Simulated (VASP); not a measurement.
# SrB6 (Pm-3m) in VASP: single point with LDA

Aim: the single point of SrB6 with LDA.

Everything below comes from runs of VASP 6.6.1. Logs are shortened: lines on timing, memory, paths and dates and some standing lists are left out, and cuts for length are marked.

## Step 1: The cell of the first run

The structure is cubic, space group Pm-3m (No. 221). Conventional cell: a = 4.190 Å, b = 4.190 Å, c = 4.190 Å, α = 90.00°, β = 90.00°, γ = 90.00°. Sr (site symmetry m-3m) has 24 B at 3.09 Å and 6 Sr at 4.19 Å within 4.2 Å. B (site symmetry 4mm) has 5 B at 1.73 to 1.74 Å within 2.3 Å.

## Step 2: Single point, LDA

INCAR reads:

```
SYSTEM = SrB6
PREC = Accurate
ENCUT = 500
EDIFF = 1E-6
ISMEAR = -1
SIGMA = 0.1
LREAL = .False.
LASPH = .True.
NELM = 120
ALGO = Normal
ISIF = 2
LWAVE = .False.
LCHARG = .True.
GGA = CA
LELF = .True.
LVHAR = .True.
NBANDS = 23
GGA_COMPAT = .False.
```

KPOINTS reads:

```
Automatic mesh
0
Gamma
  6 6 6
  0 0 0
```

POSCAR reads:

```
SrB6
1.0
    4.1900000000      0.0000000000      0.0000000000
    0.0000000000      4.1900000000      0.0000000000
    0.0000000000      0.0000000000      4.1900000000
Sr B
1 6
Direct
    0.0000000000      0.0000000000      0.0000000000
    0.5000000000      0.5000000000      0.2070000000
    0.5000000000      0.5000000000      0.7930000000
    0.2070000000      0.5000000000      0.5000000000
    0.7930000000      0.5000000000      0.5000000000
    0.5000000000      0.2070000000      0.5000000000
    0.5000000000      0.7930000000      0.5000000000
```

Potentials or basis: VASP PAW LDA potentials, release 64 (Sr_sv, B).

Launch:

```sh
$ cat potpaw_LDA.64/Sr_sv/POTCAR potpaw_LDA.64/B/POTCAR > POTCAR
$ mpirun -np 1 vasp_std > vasp.out
```

OUTCAR:

```text
SYSTEM = SrB6
   PREC = Accurate
   ENCUT = 500
   EDIFF = 1E-6
   ISMEAR = -1
   LREAL = .False.
   LASPH = .True.
   NELM = 120
   ISIF = 2
   GGA = CA

 ion  position               nearest neighbor table
   1  0.000  0.000  0.000-   2 3.09   3 3.09   4 3.09   5 3.09   6 3.09   7 3.09   4 3.09   5 3.09
                             6 3.09   7 3.09   2 3.09   3 3.09   4 3.09   5 3.09   4 3.09   5 3.09
   2  0.500  0.500  0.207-   3 1.73   4 1.74   5 1.74   6 1.74   7 1.74   1 3.09   1 3.09   1 3.09
                             1 3.09
   3  0.500  0.500  0.793-   2 1.73   4 1.74   5 1.74   6 1.74   7 1.74   1 3.09   1 3.09   1 3.09
                             1 3.09
   4  0.207  0.500  0.500-   5 1.73   3 1.74   2 1.74   6 1.74   7 1.74   1 3.09   1 3.09   1 3.09
                             1 3.09
   5  0.793  0.500  0.500-   4 1.73   3 1.74   2 1.74   6 1.74   7 1.74   1 3.09   1 3.09   1 3.09
                             1 3.09
   6  0.500  0.207  0.500-   7 1.73   3 1.74   4 1.74   5 1.74   2 1.74   1 3.09   1 3.09   1 3.09
                             1 3.09
   7  0.500  0.793  0.500-   6 1.73   3 1.74   4 1.74   5 1.74   2 1.74   1 3.09   1 3.09   1 3.09
                             1 3.09

  LATTYP: Found a simple cubic cell.
 ALAT       =     4.1900000000

  Lattice vectors:

 A1 = (   4.1900000000,   0.0000000000,   0.0000000000)
 A2 = (   0.0000000000,   4.1900000000,   0.0000000000)
 A3 = (   0.0000000000,   0.0000000000,   4.1900000000)

Analysis of symmetry for initial positions (statically):
=====================================================================
 Subroutine PRICEL returns:
 Original cell was already a primitive cell.

 Routine SETGRP: Setting up the symmetry group for a
 simple cubic supercell.

 Subroutine GETGRP returns: Found 48 space group operations
 (whereof 48 operations were pure point group operations)
 out of a pool of 48 trial point group operations.

The static configuration has the point symmetry O_h .

Analysis of symmetry for dynamics (positions and initial velocities):
=====================================================================
 Subroutine PRICEL returns:
 Original cell was already a primitive cell.

 Routine SETGRP: Setting up the symmetry group for a
 simple cubic supercell.

 Subroutine GETGRP returns: Found 48 space group operations
 (whereof 48 operations were pure point group operations)
 out of a pool of 48 trial point group operations.

[... 108 lines left out ...]
   NSW    =      0    number of steps for IOM
   IBRION =     -1    ionic relax: 0-MD 1-quasi-New 2-CG
   NFREE  =      0    steps in history (QN), initial steepest desc. (CG)
   ISIF   =      2    stress and relaxation
   ISYM   =      2    0-nonsym 1-usesym 2-fastsym
   POTIM  = 0.5000    time-step for ionic-motion
   TEBEG  =    0.0;   TEEND  =   0.0 temperature during run
   PSTRESS=    0.0 pullay stress
   NELECT =      28.0000    total number of electrons
   NUPDOWN=      -1.0000    fix difference up-down
   EMIN   =  10.00;   EMAX   =-10.00  energy-range for DOS
   EFERMI =   0.00;   METHOD = LEGACY
   ISMEAR =    -1;   SIGMA  =   0.10  broadening in eV -4-tet -1-fermi 0-gaus
   EFERMI_NEDOS =   21; number of points for ismear=-14 and -15
   IALGO  =     38    algorithm
   IMIX   =      4    mixing-type and parameters
     AMIX     =   0.40;   BMIX     =  1.00
     AMIX_MAG =   1.60;   BMIX_MAG =  1.00
  volume/ion in A,a.u.               =      10.51        70.92
  Fermi-wavevector in a.u.,A,eV,Ry     =   1.186443  2.242052 19.152195  1.407647
  Thomas-Fermi vector in A             =   2.322615
   LORBIT       =      0    0 simple, 1 ext, 2 COOP (PROOUT), +10 PAW based schemes
   GGA     = CA    functional components
   LHFCALC =     F    Hartree Fock is set to
   AEXX    =    0.0000 exact exchange contribution
   IVDW    =     0    specifies the selected vdW correction
   LEPSILON=     F    determine dielectric tensor
   LRPA    =     F    only Hartree local field effects (RPA)
 non-spin polarized calculation
  energy-cutoff  :      500.00
  volume of cell :       73.56
 maximum number of plane-waves:      1890
 NGX is ok and might be reduce to    32

 number of electron      28.0000001 magnetization

 Free energy of the ion-electron system (eV)
  ---------------------------------------------------
  ext. energy  EPLUGINS =         0.00000000
  ---------------------------------------------------
  free energy    TOTEN  =       -49.84936268 eV

  energy without entropy =      -49.84227565  energy(sigma->0) =      -49.84581916

 E-fermi :   4.3404     XC(G=0): -10.8873

 val. band max:        4.3065037590   @ k =   0.5000   0.0000   0.0000
 cond. band min:       4.7868467227   @ k =   0.3333   0.0000   0.0000
 fundamental gap:      0.4803429637
 Fermi energy:         4.3404337011

 k-point     1 :       0.0000    0.0000    0.0000
  band No.  band energies     occupation
      1     -30.1509      2.00000
      2     -12.2906      2.00000
      3     -12.2906      2.00000
      4     -12.2906      2.00000
      5      -9.8664      2.00000
      6      -2.2360      2.00000
[... 509 lines left out ...]
     22      12.5131      0.00000
     23      12.5131      0.00000

------------------------ aborting loop because EDIFF is reached ----------------------------------------

  FORCE on cell =-STRESS in cart. coord.  units (eV):
  Direction    XX          YY          ZZ          XY          YZ          ZX
  --------------------------------------------------------------------------------------
  -------------------------------------------------------------------------------------
  Total       -2.0206937     -2.0206937     -2.0206937      0.0000000      0.0000000      0.0000000
  in kB      -44.0117874    -44.0117874    -44.0117874      0.0000000      0.0000000      0.0000000
  external PRESSURE =     -44.0117874 kB  Pullay stress =       0.0000000 kB

 VOLUME and BASIS-vectors are now :
 -----------------------------------------------------------------------------
  energy-cutoff  :      500.00
  volume of cell :       73.56
      direct lattice vectors                 reciprocal lattice vectors
     4.190000000  0.000000000  0.000000000     0.238663484  0.000000000  0.000000000
     0.000000000  4.190000000  0.000000000     0.000000000  0.238663484  0.000000000
     0.000000000  0.000000000  4.190000000     0.000000000  0.000000000  0.238663484

 POSITION                                       TOTAL-FORCE (eV/Angst)
 -----------------------------------------------------------------------------------
      0.00000      0.00000      0.00000         0.000000      0.000000     -0.000000
      2.09500      2.09500      0.86733        -0.000000      0.000000     -0.790198
      2.09500      2.09500      3.32267         0.000000      0.000000      0.790198
      0.86733      2.09500      2.09500        -0.790198      0.000000      0.000000
      3.32267      2.09500      2.09500         0.790198      0.000000     -0.000000
      2.09500      0.86733      2.09500        -0.000000     -0.790198      0.000000
      2.09500      3.32267      2.09500         0.000000      0.790198     -0.000000
 -----------------------------------------------------------------------------------
    total drift:                                0.000000     -0.000000     -0.000000

  FREE ENERGIE OF THE ION-ELECTRON SYSTEM (eV)
  ---------------------------------------------------
  free  energy   TOTEN  =       -49.8493626772 eV

  energy  without entropy=      -49.8422756464  energy(sigma->0) =      -49.84581916
```

stdout:

```text
POSCAR found type information on POSCAR SrB
 POSCAR found :  2 types and       7 ions
 scaLAPACK will be used
 LDA part: xc-table for (Slater(with rela. corr.)+CA(PZ))
 , standard interpolation
 POSCAR, INCAR and KPOINTS ok, starting setup
 FFT: planning ... GRIDC
 FFT: planning ... GRID_SOFT
 FFT: planning ... GRID
 WAVECAR not read
 entering main loop
```

It took 23 s on 1 thread of Intel Xeon 8481C, shared host; peak memory 0.16 GiB.

What came out:

* Free energy: -49.8494 eV
* Pressure: -4.4 GPa
* Largest force: 0.790 eV/Å
* Band gap on the k mesh: 0.06 eV

Forces on the atoms (eV/Å):
```
Sr   0.000  0.000  0.000
B    0.000  0.000 -0.790
B    0.000  0.000  0.790
B   -0.790  0.000  0.000
B    0.790  0.000  0.000
B    0.000 -0.790  0.000
B    0.000  0.790  0.000
```

Levels at points of the mesh, in eV from the valence-band top:
```tsv
k point	band 12	band 13	band 14	band 15	band 16	band 17
(0.00, 0.00, 0.00)	-0.35	-0.35	-0.35	3.08	3.08	3.08
(0.50, 0.00, 0.00)	-2.02	-1.45	0.00	0.06	3.73	3.73
(0.50, 0.50, 0.00)	-2.57	-1.17	-1.17	3.56	3.56	5.26
(0.50, 0.50, 0.50)	-0.87	-0.87	-0.87	5.15	5.47	6.82
```

Caveat: the cell stands under tension; the smearing spreads over this small gap. A k mesh can miss the band edges.

The gap in the log of VASP goes by the Fermi energy; the results here count the filled bands.